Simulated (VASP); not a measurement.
Si2Mo: single point with PBE

Crystal: Si2Mo.

```xyz
3
Lattice="-1.6085 1.6085 3.9366 1.6085 -1.6085 3.9366 1.6085 1.6085 -3.9366" Properties=species:S:1:pos:R:3 pbc="T T T"
Si   -0.0934    0.0000    2.6383
Si   -0.0140    0.0000    5.2349
Mo    0.0314    0.0000    0.0000
```

This cell differs from its parent crystal: atoms displaced along several vibrational modes.

```json
{
 "Program": "VASP 6.6.1",
 "Task": "single point",
 "Functional": "PBE",
 "Potentials or basis": "VASP PAW PBE potentials, release 64 (Si, Mo_sv)",
 "Cutoff": "520 eV",
 "k mesh": "18 × 18 × 18",
 "Occupations": "gaussian, width 0.15 eV",
 "Spin": "no spin polarisation",
 "Dipole correction": "no",
 "Further INCAR settings": "ALGO = Normal; EDIFF = 1e-06; NBANDS = 18"
}
```

| Quantity | Value |
| --- | --- |
| Pressure | 0.8 GPa |
| Largest force | 0.821 eV/Å |
| Band gap on the k mesh | zero (bands 11 and 12 overlap by 0.80 eV) |

Forces on the atoms (eV/Å):
```
Si   0.817  0.000 -0.084
Si  -0.023  0.000 -0.021
Mo  -0.793  0.000  0.105
```

Stress tensor (GPa, compression positive):
```
 0.66  0.00 -0.51
 0.00  1.21  0.00
-0.51  0.00  0.66
```

Levels at points of the mesh, in eV from the Fermi level:
```csv
k point,band 7,band 8,band 9,band 10,band 11,band 12,band 13,band 14,band 15,band 16
"(0.00, 0.00, 0.00)",-3.43,-3.01,-2.61,-2.54,0.34,2.93,3.18,3.52,3.57,4.07
"(0.50, 0.00, 0.00)",-4.88,-4.47,-2.58,-2.46,-0.49,2.20,3.09,3.96,4.20,5.24
"(0.00, 0.50, 0.00)",-4.85,-4.36,-2.60,-2.49,-0.50,2.23,3.37,3.89,4.25,5.32
"(0.50, 0.00, 0.50)",-5.03,-4.46,-2.54,-2.49,-0.53,2.22,2.81,4.00,4.13,5.64
"(0.50, 0.50, 0.00)",-5.66,-5.12,-4.38,-3.00,-1.21,2.26,2.66,3.04,3.38,4.76
"(0.50, 0.50, 0.50)",-3.49,-2.17,-0.61,-0.56,-0.51,-0.40,0.53,4.70,4.95,5.98
```

It took 42 min on 1 thread of Intel Xeon 8259CL, on a shared host, peak memory 1.1 GiB.

Caveat: the cell differs from its parent crystal (atoms displaced along several vibrational modes).
